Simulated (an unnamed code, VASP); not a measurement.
# GeI in VASP and in the unnamed code

The input INCAR:

```
SYSTEM = GeI
PREC = Accurate
ENCUT = 600
EDIFF = 1E-6
ISMEAR = 0
SIGMA = 0.1
LREAL = .False.
LASPH = .True.
NELM = 100
ALGO = Normal
ISIF = 3
LWAVE = .False.
LCHARG = .False.
GGA = PE
IBRION = 2
NSW = 90
EDIFFG = -0.04
```

The input KPOINTS:

```
Automatic mesh
0
Gamma
  6 6 6
  0 0 0
```

POSCAR

```
GeI
1.0
    2.1024987900      1.2138782400      3.4640551900
   -2.1024987900      1.2138782400      3.4640551900
    0.0000000000     -2.4277564800      3.4640551900
Ge I
1 1
Direct
    0.5000000000      0.5000000000      0.5000000000
    0.0000000000      0.0000000000      0.0000000000
```

Input for the unnamed code:

```yaml
crystal:
  lattice:
    - [2.10249879, 1.21387824, 3.46405519]
    - [-2.10249879, 1.21387824, 3.46405519]
    - [0.0, -2.42775648, 3.46405519]
  atoms:
    - { symbol: Ge, position: [0.5, 0.5, 0.5] }
    - { symbol: I, position: [0.0, 0.0, 0.0] }
basis:
  ecutwfc: 420
kpoints:
  mp_grid: { grid: [6, 6, 6] }
hamiltonian:
  xc: pbe
scf:
  occupations: { method: gaussian, width: 0.1 }
  lower_state_search: "off"
output:
  forces: true
  stress: true
  eigenvalues: true
relax:
  adjacent_minimum: "off"
  f_tol: 0.04
  max_steps: 70
  cell: { stress_tol: 0.4 }
```

Alike in both runs: task relaxation of cell and atoms; functional PBE; k mesh 6 × 6 × 6; occupations gaussian, width 0.1 eV; no spin polarisation.

|  | VASP | unnamed code |
| --- | --- | --- |
| version | VASP 6.6.1 | unnamed code |
| potentials or method | VASP PAW PBE potentials, release 64 (Ge_d, I) | scalar-relativistic, plane waves, PAW |
| plane-wave cutoff (eV) | 600 | 420 |
| valence electrons in the cell | 21 | 31 |

|  | VASP | unnamed code | unnamed code less VASP |
| --- | --- | --- | --- |
| gap on the k mesh at the Fermi level, each at its own relaxed structure (eV) | none | none | - |
| relaxed volume (Å³/atom) | 31.37 | 31.05 | -0.322 |
| relaxed length of the cell vector where the two differ most in proportion (Å) | 4.479 | 4.465 | -0.0142 |

A gap of «none» marks a metal or a gap that the smearing closes. VASP's potentials hold 21 valence electrons a cell and the unnamed code's 31, so a difference there can come from the potentials and not from the codes.

Neither program's run includes spin-orbit coupling. Noted on VASP's run: the volume moved by over 15 %.

Run times:

|  | VASP | unnamed code |
| --- | --- | --- |
| wall time | not given | 9.9 s |
| run on | 1 core | 1 thread |
| processor | Intel Xeon Platinum 8259CL (Skylake/Cascade Lake) | Arm Neoverse V1 |
| launch command | `mpirun -np 1 vasp_std > vasp.out` | `dft run input.yaml --threads 1 --pin off --max-ram 2048MiB --backend cpu --events-out ev --progress --plain --runs-dir out` |

Each time is that of a single run on a host shared with other jobs, which can slow it. The unnamed code's time covers its whole relaxation, of 4 steps. The unnamed code was a development build. These times show the scale of the cost.
